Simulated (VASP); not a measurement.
ScPt, 2 atoms in the cell. The typed cell holds 2 atoms: a = 3.251 Å, b = 3.238 Å, c = 3.264 Å, α = 90.09°, β = 89.33°, γ = 88.75°. 

```yaml
Program: VASP 6.6.1
Task: single point
Functional: PBEsol
Potentials_or_basis: VASP PAW PBE potentials, release 64 (Sc_sv, Pt)
Cutoff: 520 eV
k_mesh: 4 × 4 × 4
Occupations: gaussian, width 0.1 eV
Spin: no spin polarisation
Dipole_correction: no
Further_INCAR_settings: ALGO = Fast; EDIFF = 1e-06; NBANDS = 18
```

Potentials or basis: VASP PAW PBE potentials, release 64 (Sc_sv, Pt).

Run with:

```console
$ cat potpaw_PBE.64/Sc_sv/POTCAR potpaw_PBE.64/Pt/POTCAR > POTCAR
$ mpirun -np 1 vasp_std > vasp.out
```

Hardware: 1 thread of Intel(R) Xeon(R) Platinum 8259CL CPU @ 2.50GHz (Skylake/Cascade Lake), on a shared host.

Question: Estimate the wall time of this run.

Answer: It took 14 s on 1 thread of Intel(R) Xeon(R) Platinum 8259CL CPU @ 2.50GHz (Skylake/Cascade Lake), on a shared host, peak memory 0.15 GiB. Counts: scf iterations 14, k points 36.
